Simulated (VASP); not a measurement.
# HfO2 in VASP: single point with PBE+D3(BJ)

Aim: the single point of HfO2 with PBE+D3(BJ).

All numbers are computed with VASP 6.6.1; they aren't measurements. Logs are shortened: lines on timing, memory, paths and dates and some standing lists are left out, and cuts for length are marked.

## (1) The cell of the first run

The cell holds a slab with vacuum, 6 atoms: a = 3.109 Å, b = 3.109 Å, c = 22.164 Å, α = 90.00°, β = 90.00°, γ = 120.00°.

## (2) Single point, PBE+D3(BJ)

INCAR

```
SYSTEM = HfO2
  ALGO = Normal
  DIPOL = 0.5 0.5 0.374
  EDIFF = 1E-6
  ENCUT = 520
  GGA = PE
  GGA_COMPAT = .FALSE.
  IDIPOL = 3
  ISIF = 2
  ISMEAR = 0
  IVDW = 12
  LASPH = .TRUE.
  LCHARG = .FALSE.
  LDIPOL = .TRUE.
  LREAL = .FALSE.
  LWAVE = .FALSE.
  NBANDS = 31
  NELM = 120
  NELMDL = -8
  PREC = Accurate
  SIGMA = 0.05
```

KPOINTS

```
k-points
0
G
  11 11 1
  0 0 0
```

POSCAR

```
HfO2
1.0
    3.1091092796      0.0000000000      0.0000000000
   -1.5545546398      2.6925676192      0.0000000000
    0.0000000000      0.0000000000     22.1636673024
Hf O
2 4
Direct
    0.0000000000      0.0000000000      0.2556398609
    0.0000000000      0.0000000000      0.4916943721
    0.3333333333      0.6666666667      0.3082447304
    0.3333333333      0.6666666667      0.2030349914
    0.3333333333      0.6666666667      0.5442992415
    0.3333333333      0.6666666667      0.4390895026
```

Potentials or basis: VASP PAW PBE potentials, release 64 (Hf_pv, O).

Command:

```
cat potpaw_PBE.64/Hf_pv/POTCAR potpaw_PBE.64/O/POTCAR > POTCAR
mpirun -np 1 vasp_std > vasp.out
```

OUTCAR:

```text
SYSTEM = HfO2
   EDIFF = 1E-6
   ENCUT = 520
   GGA = PE
   ISIF = 2
   ISMEAR = 0
   IVDW = 12
   LASPH = .TRUE.
   LREAL = .FALSE.
   NELM = 120
   NELMDL = -8
   PREC = Accurate
 IVDW          = 12

 ion  position               nearest neighbor table
   1  0.000  0.000  0.256-   4 2.14   3 2.14   4 2.14   3 2.14   4 2.14   3 2.14
   2  0.000  0.000  0.492-   5 2.14   5 2.14   5 2.14   6 2.14   6 2.14   6 2.14
   3  0.333  0.667  0.308-   1 2.14   1 2.14   1 2.14
   4  0.333  0.667  0.203-   1 2.14   1 2.14   1 2.14
   5  0.333  0.667  0.544-   2 2.14   2 2.14   2 2.14
   6  0.333  0.667  0.439-   2 2.14   2 2.14   2 2.14

  LATTYP: Found a hexagonal cell.
 ALAT       =     3.1091092796
 C/A-ratio  =     7.1286228013

  Lattice vectors:

 A1 = (   3.1091092796,   0.0000000000,   0.0000000000)
 A2 = (  -1.5545546398,   2.6925676192,   0.0000000000)
 A3 = (   0.0000000000,   0.0000000000,  22.1636673024)

Analysis of symmetry for initial positions (statically):
=====================================================================
 Subroutine PRICEL returns:
 Original cell was already a primitive cell.

 Routine SETGRP: Setting up the symmetry group for a
 hexagonal supercell.

 Subroutine GETGRP returns: Found 12 space group operations
 (whereof  6 operations were pure point group operations)
 out of a pool of 24 trial point group operations.

The static configuration has the point symmetry C_3v.
 The point group associated with its full space group is D_3h.

Analysis of symmetry for dynamics (positions and initial velocities):
=====================================================================
 Subroutine PRICEL returns:
 Original cell was already a primitive cell.

 Routine SETGRP: Setting up the symmetry group for a
 hexagonal supercell.

 Subroutine GETGRP returns: Found 12 space group operations
 (whereof  6 operations were pure point group operations)
 out of a pool of 24 trial point group operations.

The dynamic configuration has the point symmetry C_3v.
 The point group associated with its full space group is D_3h.

 Subroutine INISYM returns: Found 12 space group operations
 (whereof  6 operations are pure point group operations),
 and found     1 'primitive' translations

----------------------------------------------------------------------------------------

                                     Primitive cell

  volume of cell :     185.5429

  direct lattice vectors                    reciprocal lattice vectors
     3.109109280  0.000000000  0.000000000     0.321635526  0.185696358  0.000000000
    -1.554554640  2.692567619  0.000000000     0.000000000  0.371392716  0.000000000
     0.000000000  0.000000000 22.163667302     0.000000000  0.000000000  0.045118887

  length of vectors
     3.109109280  3.109109280 22.163667302     0.371392716  0.371392716  0.045118887

  position of ions in fractional coordinates (direct lattice)
     0.000000000  0.000000000  0.255639861
     0.000000000  0.000000000  0.491694372
     0.333333333  0.666666667  0.308244730
     0.333333333  0.666666667  0.203034991
     0.333333333  0.666666667  0.544299241
     0.333333333  0.666666667  0.439089503

  ion indices of the primitive-cell ions
   primitive index   ion index
                 1           1
                 2           2
                 3           3
                 4           4
                 5           5
                 6           6

----------------------------------------------------------------------------------------

 KPOINTS: k-points

Automatic generation of k-mesh.
 Grid dimensions read from file:
 generate k-points for:   11   11    1

 Generating k-lattice:

  Cartesian coordinates                     Fractional coordinates (reciprocal lattice)
     0.029239593  0.016881487  0.000000000     0.090909091  0.000000000  0.000000000
     0.000000000  0.033762974  0.000000000     0.000000000  0.090909091  0.000000000
     0.000000000  0.000000000  0.045118887     0.000000000  0.000000000  1.000000000

  Length of vectors
     0.033762974  0.033762974  0.045118887

  Shift w.r.t. Gamma in fractional coordinates (k-lattice)
     0.000000000  0.000000000  0.000000000

 Subroutine IBZKPT returns following result:
 ===========================================

 Found     16 irreducible k-points:

 Following reciprocal coordinates:
            Coordinates               Weight
  0.000000  0.000000  0.000000      1.000000
  0.090909  0.000000  0.000000      6.000000
  0.181818 -0.000000  0.000000      6.000000
  0.272727 -0.000000  0.000000      6.000000
  0.363636 -0.000000  0.000000      6.000000
  0.454545  0.000000  0.000000      6.000000
[... 8 lines left out ...]
  0.272727  0.272727  0.000000      6.000000
  0.363636  0.272727  0.000000      6.000000
   k-points           NKPTS =     16   k-points in BZ     NKDIM =     16   number of bands    NBANDS=     31
   number of dos      NEDOS =    301   number of ions     NIONS =      6
   total plane-waves  NPLWV =  96768
   dimension x,y,z NGX =    24 NGY =   24 NGZ =  168
   dimension x,y,z NGXF=    48 NGYF=   48 NGZF=  336
   ions per type =               2   4
   NGX,Y,Z   is equivalent  to a cutoff of  12.83, 12.83, 12.60 a.u.
   NGXF,Y,Z  is equivalent  to a cutoff of  25.67, 25.67, 25.20 a.u.
 SYSTEM =  HfO2
   PREC   = accura    normal or accurate (medium, high low for compatibility)
   ISTART =      0    job   : 0-new  1-cont  2-samecut
   ICHARG =      2    charge: 1-file 2-atom 10-const
   ISPIN  =      1    spin polarized calculation?
   LNONCOLLINEAR =      F non collinear calculations
   LSORBIT =      F    spin-orbit coupling
   LASPH  =      T    aspherical Exc in radial PAW
   ENCUT  =  520.0 eV  38.22 Ry    6.18 a.u.   5.78  5.78 41.21*2*pi/ulx,y,z
   NELM   =    120;   NELMIN=  2; NELMDL= -8     # of ELM steps
   EDIFF  = 0.1E-05   stopping-criterion for ELM
   LREAL  =      F    real-space projection
   EDIFFG = 0.1E-04   stopping-criterion for IOM
   NSW    =      0    number of steps for IOM
   IBRION =     -1    ionic relax: 0-MD 1-quasi-New 2-CG
   NFREE  =      0    steps in history (QN), initial steepest desc. (CG)
   ISIF   =      2    stress and relaxation
   ISYM   =      2    0-nonsym 1-usesym 2-fastsym
   POTIM  = 0.5000    time-step for ionic-motion
   TEBEG  =    0.0;   TEEND  =   0.0 temperature during run
   PSTRESS=    0.0 pullay stress
   NELECT =      44.0000    total number of electrons
   NUPDOWN=      -1.0000    fix difference up-down
   EMIN   =  10.00;   EMAX   =-10.00  energy-range for DOS
   EFERMI =   0.00;   METHOD = LEGACY
   ISMEAR =     0;   SIGMA  =   0.05  broadening in eV -4-tet -1-fermi 0-gaus
   EFERMI_NEDOS =   21; number of points for ismear=-14 and -15
   IALGO  =     38    algorithm
   IMIX   =      4    mixing-type and parameters
     AMIX     =   0.40;   BMIX     =  1.00
     AMIX_MAG =   1.60;   BMIX_MAG =  1.00
  volume/ion in A,a.u.               =      30.92       208.68
  Fermi-wavevector in a.u.,A,eV,Ry     =   1.013315  1.914887 13.970551  1.026807
  Thomas-Fermi vector in A             =   2.146476
   LORBIT       =      0    0 simple, 1 ext, 2 COOP (PROOUT), +10 PAW based schemes
   GGA     = PE    functional components
   LHFCALC =     F    Hartree Fock is set to
   AEXX    =    0.0000 exact exchange contribution
   IVDW    =    12    specifies the selected vdW correction
   LEPSILON=     F    determine dielectric tensor
   LRPA    =     F    only Hartree local field effects (RPA)
 non-spin polarized calculation
 Gauss-broadening in eV      SIGMA  =   0.05
  energy-cutoff  :      520.00
  volume of cell :      185.54
 maximum number of plane-waves:      5016
 NGX is ok and might be reduce to    24
   NGX = 11   NGY = 11   NGZ = 83

 dipolmoment           0.000000      0.000000      0.000095 electrons x Angstroem

 number of electron      43.9999989 magnetization

 dipolmoment           0.000000      0.000000     -0.000004 electrons x Angstroem

 Free energy of the ion-electron system (eV)
  ---------------------------------------------------
  ext. energy  EPLUGINS =         0.00000000
  ---------------------------------------------------
  free energy    TOTEN  =       -56.22490659 eV

  energy without entropy =      -56.22490659  energy(sigma->0) =      -56.22490659

 E-fermi :  -3.3277     XC(G=0):  -4.9975

 val. band max:       -3.6365876409   @ k =   0.1818   0.0909   0.0000
 cond. band min:      -1.8594383468   @ k =   0.2727   0.2727   0.0000
 fundamental gap:      1.7771492941
 Fermi energy:        -3.3277226094

 k-point     1 :       0.0000    0.0000    0.0000
  band No.  band energies     occupation
      1     -33.7753      2.00000
      2     -33.7745      2.00000
      3     -33.3985      2.00000
      4     -33.3985      2.00000
      5     -33.3985      2.00000
      6     -33.3985      2.00000
[... 23 lines left out ...]
     30       2.2452      0.00000
     31       2.8968      0.00000

 k-point     2 :       0.0909    0.0000    0.0000
  band No.  band energies     occupation
      1     -33.7565      2.00000
      2     -33.7557      2.00000
      3     -33.4841      2.00000
      4     -33.4841      2.00000
      5     -33.4145      2.00000
      6     -33.4145      2.00000
[... 23 lines left out ...]
     30       2.5452      0.00000
     31       2.5909      0.00000

 k-point     3 :       0.1818   -0.0000    0.0000
  band No.  band energies     occupation
      1     -33.7061      2.00000
      2     -33.7059      2.00000
      3     -33.7053      2.00000
      4     -33.7047      2.00000
      5     -33.4571      2.00000
      6     -33.4571      2.00000
[... 23 lines left out ...]
     30       2.4691      0.00000
     31       2.9631      0.00000

 k-point     4 :       0.2727   -0.0000    0.0000
  band No.  band energies     occupation
      1     -33.9814      2.00000
      2     -33.9813      2.00000
      3     -33.6375      2.00000
      4     -33.6370      2.00000
      5     -33.5123      2.00000
      6     -33.5123      2.00000
[... 23 lines left out ...]
     30       2.8803      0.00000
     31       4.0013      0.00000

 k-point     5 :       0.3636   -0.0000    0.0000
  band No.  band energies     occupation
      1     -34.2213      2.00000
      2     -34.2212      2.00000
      3     -33.5740      2.00000
      4     -33.5736      2.00000
      5     -33.5624      2.00000
      6     -33.5624      2.00000
[... 23 lines left out ...]
     30       3.2119      0.00000
     31       4.7598      0.00000
[... 270 lines left out ...]
     30       3.8139      0.00000
     31       4.8014      0.00000

 k-point    14 :       0.3636    0.1818    0.0000
  band No.  band energies     occupation
      1     -34.2820      2.00000
      2     -34.2818      2.00000
      3     -33.7639      2.00000
      4     -33.7638      2.00000
      5     -33.5184      2.00000
      6     -33.5181      2.00000
[... 23 lines left out ...]
     30       4.3388      0.00000
     31       5.0571      0.00000

 k-point    15 :       0.2727    0.2727    0.0000
  band No.  band energies     occupation
      1     -34.2227      2.00000
      2     -34.2225      2.00000
      3     -33.8421      2.00000
      4     -33.8420      2.00000
      5     -33.5157      2.00000
      6     -33.5154      2.00000
[... 23 lines left out ...]
     30       4.4934      0.00000
     31       4.9770      0.00000

 k-point    16 :       0.3636    0.2727    0.0000
  band No.  band energies     occupation
      1     -34.2152      2.00000
      2     -34.2150      2.00000
      3     -33.9105      2.00000
      4     -33.9104      2.00000
      5     -33.5026      2.00000
      6     -33.5023      2.00000
[... 23 lines left out ...]
     30       4.7913      0.00000
     31       5.0399      0.00000

------------------------ aborting loop because EDIFF is reached ----------------------------------------

 vacuum level on the upper side and lower side of the slab       (xc-potential included)        -0.180        -0.181

 Edisp (eV)   -0.85703

 E8    (eV) :    -0.3813

  FORCE on cell =-STRESS in cart. coord.  units (eV):
  Direction    XX          YY          ZZ          XY          YZ          ZX
  --------------------------------------------------------------------------------------
  -------------------------------------------------------------------------------------
  Total      -1.29856    -1.29856    -0.46638     0.00000     0.00000     0.00000
  in kB     -11.21320   -11.21320    -4.02722     0.00000     0.00000     0.00000
  external pressure =       -8.82 kB  Pullay stress =        0.00 kB

 VOLUME and BASIS-vectors are now :
 -----------------------------------------------------------------------------
  energy-cutoff  :      520.00
  volume of cell :      185.54
      direct lattice vectors                 reciprocal lattice vectors
     3.109109280  0.000000000  0.000000000     0.321635526  0.185696358  0.000000000
    -1.554554640  2.692567619  0.000000000     0.000000000  0.371392716  0.000000000
     0.000000000  0.000000000 22.163667302     0.000000000  0.000000000  0.045118887

 POSITION                                       TOTAL-FORCE (eV/Angst)
 -----------------------------------------------------------------------------------
      0.00000      0.00000      5.66592         0.000000      0.000000      0.005750
      0.00000      0.00000     10.89775         0.000000      0.000000     -0.005750
     -0.00000      1.79505      6.83183        -0.000000      0.000000     -0.255198
     -0.00000      1.79505      4.50000         0.000000     -0.000000      0.141953
     -0.00000      1.79505     12.06367         0.000000     -0.000000     -0.141953
     -0.00000      1.79505      9.73183        -0.000000      0.000000      0.255198
 -----------------------------------------------------------------------------------
    total drift:                                0.000001     -0.000000     -0.000223

  FREE ENERGIE OF THE ION-ELECTRON SYSTEM (eV)
  ---------------------------------------------------
  free  energy   TOTEN  =       -57.0819356363 eV

  energy  without entropy=      -57.0819356363  energy(sigma->0) =      -57.08193564

 vacuum level on the upper side and lower side of the slab         4.199         4.197
```

Run time: 2.7 min. Hardware: 1 thread of Intel Xeon Platinum 8259CL at 2.50GHz (Skylake/Cascade Lake), shared host; peak memory 0.33 GiB.

What came out:

```
Free energy                : -57.0819 eV
Largest force              : 0.255 eV/Å
Band gap on the k mesh     : 1.78 eV (least direct gap 1.90 eV)
Dispersion energy per atom : -0.143 eV
```

Forces in eV/Å, atoms in the order of the input:
```
Hf   0.000  0.000  0.006
Hf   0.000  0.000 -0.006
O    0.000  0.000 -0.255
O    0.000  0.000  0.142
O    0.000  0.000 -0.142
O    0.000  0.000  0.255
```

Caveat: three body term missing; spin-orbit coupling is left out, which moves the levels of the heavy elements.
